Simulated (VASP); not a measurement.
Input of a VASP 6.6.1 run:

File INCAR:

```
PREC = Accurate ; ENCUT = 520
EDIFF = 1E-6 ; ISMEAR = -1
SIGMA = 0.02 ; LREAL = F
LASPH = T ; NELM = 120
ALGO = Normal ; ISIF = 2
LWAVE = F ; LCHARG = T
GGA = PE ; LELF = T
LVHAR = T ; NBANDS = 70
GGA_COMPAT = F ; NELMDL = -8
```

KPOINTS

```
regular mesh
0
Gamma
  2 2 1
```

Contents of POSCAR:

```
Si20H8CO
1.0
    7.6791800000      0.0000000000      0.0000000000
    0.0000000000      7.6791800000      0.0000000000
    0.0000000000      0.0000000000     17.2555000000
H Si C O
8 20 1 1
Direct
    0.4093920000      0.0000000000      0.0579525000
    0.0906080000      0.0000000000      0.0579525000
    0.9093920000      0.0000000000      0.0579525000
    0.5906080000      0.0000000000      0.0579525000
    0.4093920000      0.5000000000      0.0579525000
    0.0906080000      0.5000000000      0.0579525000
    0.9093920000      0.5000000000      0.0579525000
    0.5906080000      0.5000000000      0.0579525000
    0.2500000000      0.0000000000      0.1081105000
    0.7500000000      0.0000000000      0.1081105000
    0.2500000000      0.5000000000      0.1081105000
    0.7500000000      0.5000000000      0.1081105000
    0.2498939844      0.2503505447      0.1833994857
    0.7500326170      0.2503433274      0.1833951443
    0.2499986673      0.7493858957      0.1898954097
    0.7499783188      0.7493850113      0.1898821822
   -0.0000460785      0.2413879611      0.2601762000
    0.4999642693      0.2424959169      0.2598035455
   -0.0000438540      0.7533470023      0.2715943016
    0.5000080264      0.7536998295      0.2715318063
   -0.0001196683      0.0101709936      0.3491426122
    0.5000154894      0.0111733067      0.3482189542
   -0.0001055791      0.4906910736      0.3456788003
    0.4999748401      0.4912989652      0.3457485087
    0.2509748322      0.0615878835      0.4271043185
    0.7489476761      0.0614630830      0.4272539099
    0.2501204750      0.3459810321      0.3846834829
    0.7497368338      0.3458724376      0.3847685073
    0.4965174943      0.7622849149      0.5200993718
    0.4951110874      0.7527770158      0.5859379686
```

Potentials or basis: VASP PAW PBE potentials, release 64 (H, Si, C, O).

Command:

```sh
$ cat potpaw_PBE.64/H/POTCAR potpaw_PBE.64/Si/POTCAR potpaw_PBE.64/C/POTCAR potpaw_PBE.64/O/POTCAR > POTCAR
$ mpirun -np 1 vasp_std > vasp.out
```

Task: Predict the band gap on the k mesh.

Result: 0.71 eV (least direct gap 0.80 eV).

Task: What does it give for the largest force?

Result: 0.870 eV/Å.

Forces on the atoms (eV/Å):
```
H   -0.606 -0.092 -0.010
H    0.610 -0.094 -0.014
H   -0.610 -0.094 -0.014
H    0.606 -0.092 -0.010
H   -0.634  0.080  0.000
H    0.635  0.084 -0.005
H   -0.635  0.084 -0.005
H    0.634  0.081  0.000
Si  -0.006 -0.212  0.032
Si   0.005 -0.212  0.030
Si  -0.014  0.234  0.006
Si   0.013  0.233  0.005
Si  -0.001  0.001 -0.001
Si   0.001  0.002 -0.001
Si   0.000 -0.001  0.000
Si   0.000 -0.001  0.000
Si   0.000 -0.001  0.001
Si   0.001 -0.001  0.003
Si   0.000  0.001  0.000
Si   0.000  0.002  0.000
Si   0.001  0.001 -0.001
Si   0.001  0.000 -0.002
Si  -0.001 -0.004 -0.005
Si   0.000 -0.005 -0.003
Si  -0.001 -0.001  0.000
Si  -0.001 -0.001 -0.002
Si   0.000  0.004 -0.003
Si   0.000  0.003 -0.005
C    0.008  0.057 -0.868
O   -0.007 -0.056  0.869
```

Caveat: there is no dipole correction, which matters where the two faces differ.

Time and hardware: the PBE single point behind this (30 atoms in its input) took 16 min of wall time on one MPI rank of virtual AMD Turin. The host was shared, so the time is rough.
